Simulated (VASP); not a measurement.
# SnO2 (P4_2/mnm) in VASP: single point with PBE

Aim: the single point of SnO2 with PBE.

Everything below comes from runs of VASP 6.6.1. Logs are shortened: lines on timing, memory, paths and dates and some standing lists are left out, and cuts for length are marked.

## (1) The cell of the first run

The structure is tetragonal, space group P4_2/mnm (No. 136). The conventional cell has a = 4.827 Å, b = 4.827 Å, c = 3.238 Å, α = 90.00°, β = 90.00°, γ = 90.00°. Sn (site symmetry mmm) has 6 O at 2.09 Å within 2.8 Å. Within 2.8 Å of O (site symmetry m2m) lie 3 Sn at 2.09 Å and 1 O at 2.64 Å.

## (2) Single point, PBE

File INCAR:

```
SYSTEM = SnO2
PREC = Accurate ; ENCUT = 600
EDIFF = 1E-6 ; ISMEAR = -1
SIGMA = 0.01 ; LREAL = .FALSE.
LASPH = .TRUE. ; NELM = 120
ALGO = Normal ; ISIF = 2
LWAVE = .FALSE. ; LCHARG = .FALSE.
GGA = PE ; NBANDS = 122
GGA_COMPAT = .FALSE.
```

File KPOINTS:

```
Automatic mesh
0
G
  1 1 1
  0 0 0
```

File POSCAR:

```
SnO2
1.0
    4.8274600300      4.8274600300      0.0000000000
   -4.8274600300      4.8274600300      0.0000000000
    0.0000000000      0.0000000000      6.4759066800
Sn O
8 16
Direct
    0.0000000000      0.5000000000      0.2500000000
    0.5000000000      0.0000000000      0.2500000000
    0.0000000000      0.0000000000      0.0000000000
    0.5000000000      0.5000000000      0.0000000000
    0.0000000000      0.5000000000      0.7500000000
    0.5000000000      0.0000000000      0.7500000000
    0.0000000000      0.0000000000      0.5000000000
    0.5000000000      0.5000000000      0.5000000000
    0.0000000000      0.8065971000      0.2500000000
    0.5000000000      0.3065971000      0.2500000000
    0.0000000000      0.1934029000      0.2500000000
    0.5000000000      0.6934029000      0.2500000000
    0.3065971000      0.0000000000      0.0000000000
    0.8065971000      0.5000000000      0.0000000000
    0.1934029000      0.5000000000      0.0000000000
    0.6934029000      0.0000000000      0.0000000000
    0.0000000000      0.8065971000      0.7500000000
    0.5000000000      0.3065971000      0.7500000000
    0.0000000000      0.1934029000      0.7500000000
    0.5000000000      0.6934029000      0.7500000000
    0.3065971000      0.0000000000      0.5000000000
    0.8065971000      0.5000000000      0.5000000000
    0.1934029000      0.5000000000      0.5000000000
    0.6934029000      0.0000000000      0.5000000000
```

Potentials or basis: VASP PAW PBE potentials, release 64 (Sn_d, O).

Started as:

```sh
$ cat potpaw_PBE.64/Sn_d/POTCAR potpaw_PBE.64/O/POTCAR > POTCAR
$ mpirun -np 1 vasp_gam > vasp.out
```

OUTCAR:

```text
SYSTEM = SnO2
   PREC = Accurate
   ENCUT = 600
   EDIFF = 1E-6
   ISMEAR = -1
   LREAL = .FALSE.
   LASPH = .TRUE.
   NELM = 120
   ISIF = 2
   GGA = PE

 ion  position               nearest neighbor table
   1  0.000  0.500  0.250-  14 2.09  15 2.09  22 2.09  23 2.09   9 2.09  11 2.09   5 3.24   5 3.24

   2  0.500  0.000  0.250-  13 2.09  16 2.09  21 2.09  24 2.09  10 2.09  12 2.09   6 3.24   6 3.24

   3  0.000  0.000  0.000-   9 2.09  11 2.09  17 2.09  19 2.09  13 2.09  16 2.09   7 3.24   7 3.24
[... 34 lines left out ...]
 A1 = (   4.8274600300,   4.8274600300,   0.0000000000)
 A2 = (  -4.8274600300,   4.8274600300,   0.0000000000)
 A3 = (   0.0000000000,   0.0000000000,   6.4759066800)

Analysis of symmetry for initial positions (statically):
=====================================================================
 Subroutine PRICEL returns following result:

  LATTYP: Found a simple tetragonal cell.
 ALAT       =     4.8274600300
 C/A-ratio  =     0.6707364369

  Lattice vectors:

 A1 = (   4.8274600300,   0.0000000000,   0.0000000000)
 A2 = (   0.0000000000,   4.8274600300,   0.0000000000)
 A3 = (   0.0000000000,   0.0000000000,   3.2379533400)

   4 primitive cells build up your supercell.

 Routine SETGRP: Setting up the symmetry group for a
 simple tetragonal supercell.

 Subroutine GETGRP returns: Found 16 space group operations
 (whereof  8 operations were pure point group operations)
 out of a pool of 16 trial point group operations.

The static configuration has the point symmetry D_2h.
 The point group associated with its full space group is D_4h.

Analysis of symmetry for dynamics (positions and initial velocities):
=====================================================================
 Subroutine PRICEL returns following result:

  LATTYP: Found a simple tetragonal cell.
 ALAT       =     4.8274600300
 C/A-ratio  =     0.6707364369

  Lattice vectors:

 A1 = (   4.8274600300,   0.0000000000,   0.0000000000)
 A2 = (   0.0000000000,   4.8274600300,   0.0000000000)
 A3 = (   0.0000000000,   0.0000000000,   3.2379533400)

   4 primitive cells build up your supercell.

 Routine SETGRP: Setting up the symmetry group for a
 simple tetragonal supercell.

 Subroutine GETGRP returns: Found 16 space group operations
[... 88 lines left out ...]
   EDIFF  = 0.1E-05   stopping-criterion for ELM
   LREAL  =      F    real-space projection
   EDIFFG = 0.1E-04   stopping-criterion for IOM
   NSW    =      0    number of steps for IOM
   IBRION =     -1    ionic relax: 0-MD 1-quasi-New 2-CG
   NFREE  =      0    steps in history (QN), initial steepest desc. (CG)
   ISIF   =      2    stress and relaxation
   ISYM   =      2    0-nonsym 1-usesym 2-fastsym
   POTIM  = 0.5000    time-step for ionic-motion
   TEBEG  =    0.0;   TEEND  =   0.0 temperature during run
   PSTRESS=    0.0 pullay stress
   NELECT =     208.0000    total number of electrons
   NUPDOWN=      -1.0000    fix difference up-down
   EMIN   =  10.00;   EMAX   =-10.00  energy-range for DOS
   EFERMI =   0.00;   METHOD = LEGACY
   ISMEAR =    -1;   SIGMA  =   0.01  broadening in eV -4-tet -1-fermi 0-gaus
   EFERMI_NEDOS =   21; number of points for ismear=-14 and -15
   IALGO  =     38    algorithm
   IMIX   =      4    mixing-type and parameters
     AMIX     =   0.40;   BMIX     =  1.00
     AMIX_MAG =   1.60;   BMIX_MAG =  1.00
  volume/ion in A,a.u.               =      12.58        84.87
  Fermi-wavevector in a.u.,A,eV,Ry     =   1.446017  2.732575 28.449294  2.090964
  Thomas-Fermi vector in A             =   2.564133
   LORBIT       =      0    0 simple, 1 ext, 2 COOP (PROOUT), +10 PAW based schemes
   GGA     = PE    functional components
   LHFCALC =     F    Hartree Fock is set to
   AEXX    =    0.0000 exact exchange contribution
   IVDW    =     0    specifies the selected vdW correction
   LEPSILON=     F    determine dielectric tensor
   LRPA    =     F    only Hartree local field effects (RPA)
 non-spin polarized calculation
  energy-cutoff  :      600.00
  volume of cell :      301.83
 maximum number of plane-waves:      5029
 NGX is ok and might be reduce to    54

 number of electron     207.9999985 magnetization

 Free energy of the ion-electron system (eV)
  ---------------------------------------------------
  ext. energy  EPLUGINS =         0.00000000
  ---------------------------------------------------
  free energy    TOTEN  =      -146.25496099 eV

  energy without entropy =     -146.25496099  energy(sigma->0) =     -146.25496099

 E-fermi :   5.9616     XC(G=0): -10.9488

 val. band max:        5.6374944437   @ k =   0.0000   0.0000   0.0000
 cond. band min:       6.2250211010   @ k =   0.0000   0.0000   0.0000
 fundamental gap:      0.5875266572
 Fermi energy:         5.9615513536

 k-point     1 :       0.0000    0.0000    0.0000
  band No.  band energies     occupation
      1     -15.5291      2.00000
      2     -15.3423      2.00000
      3     -15.3423      2.00000
      4     -15.3327      2.00000
      5     -15.3327      2.00000
      6     -15.2916      2.00000
[... 108 lines left out ...]
    115      12.7269      0.00000
    116      12.7269      0.00000
 [bands above 116 left out]

------------------------ aborting loop because EDIFF is reached ----------------------------------------

  FORCE on cell =-STRESS in cart. coord.  units (eV):
  Direction    XX          YY          ZZ          XY          YZ          ZX
  --------------------------------------------------------------------------------------
  -------------------------------------------------------------------------------------
  Total        0.4920080      0.4920080     -3.7555542      0.0000000      0.0000000      0.0000000
  in kB        2.6116487      2.6116487    -19.9350196      0.0000000      0.0000000      0.0000000
  external PRESSURE =      -4.9039074 kB  Pullay stress =       0.0000000 kB

 VOLUME and BASIS-vectors are now :
 -----------------------------------------------------------------------------
  energy-cutoff  :      600.00
  volume of cell :      301.83
      direct lattice vectors                 reciprocal lattice vectors
     4.827460030  4.827460030  0.000000000     0.103574136  0.103574136  0.000000000
    -4.827460030  4.827460030  0.000000000    -0.103574136  0.103574136  0.000000000
     0.000000000  0.000000000  6.475906680     0.000000000  0.000000000  0.154418532

 POSITION                                       TOTAL-FORCE (eV/Angst)
 -----------------------------------------------------------------------------------
     -2.41373      2.41373      1.61898         0.000000     -0.000000     -0.000000
      2.41373      2.41373      1.61898         0.000000     -0.000000     -0.000000
      0.00000      0.00000      0.00000         0.000000     -0.000000     -0.000000
      0.00000      4.82746      0.00000         0.000000     -0.000000     -0.000000
     -2.41373      2.41373      4.85693         0.000000     -0.000000     -0.000000
      2.41373      2.41373      4.85693         0.000000     -0.000000     -0.000000
[... 16 lines left out ...]
     -1.48009      3.34737      3.23795        -0.059300     -0.059300      0.000000
      3.34737      3.34737      3.23795        -0.059300     -0.059300      0.000000
 -----------------------------------------------------------------------------------
    total drift:                               -0.000000      0.000000      0.000000

  FREE ENERGIE OF THE ION-ELECTRON SYSTEM (eV)
  ---------------------------------------------------
  free  energy   TOTEN  =      -146.2549609943 eV

  energy  without entropy=     -146.2549609943  energy(sigma->0) =     -146.25496099
```

OSZICAR:

```text
N       E                     dE             d eps       ncg     rms          rms(c)
DAV:   1     0.520195678396E+04    0.52020E+04   -0.98215E+04   316   0.345E+03
DAV:   2     0.140449634733E+04   -0.37975E+04   -0.36051E+04   252   0.111E+03
DAV:   3     0.175844727236E+02   -0.13869E+04   -0.12954E+04   292   0.391E+02
DAV:   4    -0.163101348936E+03   -0.18069E+03   -0.17551E+03   280   0.157E+02
DAV:   5    -0.171845379247E+03   -0.87440E+01   -0.86574E+01   288   0.348E+01    0.313E+01
DAV:   6    -0.145804993342E+03    0.26040E+02   -0.10477E+02   368   0.665E+01    0.114E+01
DAV:   7    -0.146350402638E+03   -0.54541E+00   -0.94070E+00   264   0.883E+00    0.656E+00
DAV:   8    -0.146293556031E+03    0.56847E-01   -0.11494E+00   312   0.524E+00    0.142E+00
DAV:   9    -0.146251372369E+03    0.42184E-01   -0.31365E-01   344   0.363E+00    0.339E-01
DAV:  10    -0.146254357231E+03   -0.29849E-02   -0.26475E-02   336   0.805E-01    0.127E-01
DAV:  11    -0.146254954732E+03   -0.59750E-03   -0.21174E-03   312   0.239E-01    0.346E-02
DAV:  12    -0.146254972356E+03   -0.17624E-04   -0.17332E-04   344   0.658E-02    0.255E-02
DAV:  13    -0.146254961596E+03    0.10760E-04   -0.83059E-05   336   0.592E-02    0.780E-03
DAV:  14    -0.146254960994E+03    0.60171E-06   -0.85660E-06   256   0.131E-02
   1 F= -.14625496E+03 E0= -.14625496E+03  d E =-.198076E-11
```

stdout:

```text
POSCAR found type information on POSCAR SnO
 POSCAR found :  2 types and      24 ions
 scaLAPACK will be used
 -----------------------------------------------------------------------------
|                                                                             |
|                                                                             |
|     You have a (more or less) 'large supercell' and for larger cells it     |
|     might be more efficient to use real-space projection operators.         |
|     Therefore, try LREAL= Auto in the INCAR file.                           |
|     Mind: For very accurate calculation, you might also keep the            |
|     reciprocal projection scheme (i.e. LREAL=.FALSE.).                      |
|                                                                             |
 -----------------------------------------------------------------------------

 LDA part: xc-table for (Slater+PW92), standard interpolation
 POSCAR, INCAR and KPOINTS ok, starting setup
 FFT: planning ... GRIDC
 FFT: planning ... GRID_SOFT
 FFT: planning ... GRID
 WAVECAR not read
 entering main loop
```

Run time: 83 s. Hardware: 1 thread of Intel Xeon (Emerald Rapids), shared host; peak memory 0.4 GiB.

Results:

| Property | Result |
| --- | --- |
| Free energy | -146.2550 eV |
| Pressure | -0.5 GPa |
| Largest force | 0.084 eV/Å |

Forces on the atoms (eV/Å):
```
Sn   0.000  0.000  0.000
Sn   0.000  0.000  0.000
Sn   0.000  0.000  0.000
Sn   0.000  0.000  0.000
Sn   0.000  0.000  0.000
Sn   0.000  0.000  0.000
Sn   0.000  0.000  0.000
Sn   0.000  0.000  0.000
O   -0.059  0.059  0.000
O   -0.059  0.059  0.000
O    0.059 -0.059  0.000
O    0.059 -0.059  0.000
O    0.059  0.059  0.000
O    0.059  0.059  0.000
O   -0.059 -0.059  0.000
O   -0.059 -0.059  0.000
O   -0.059  0.059  0.000
O   -0.059  0.059  0.000
O    0.059 -0.059  0.000
O    0.059 -0.059  0.000
O    0.059  0.059  0.000
O    0.059  0.059  0.000
O   -0.059 -0.059  0.000
O   -0.059 -0.059  0.000
```

Caveat: the k points lie up to 0.97 Å⁻¹ apart, too coarse for converged energies, forces and pressures; spin-orbit coupling is left out, which moves the levels of the heavy elements.
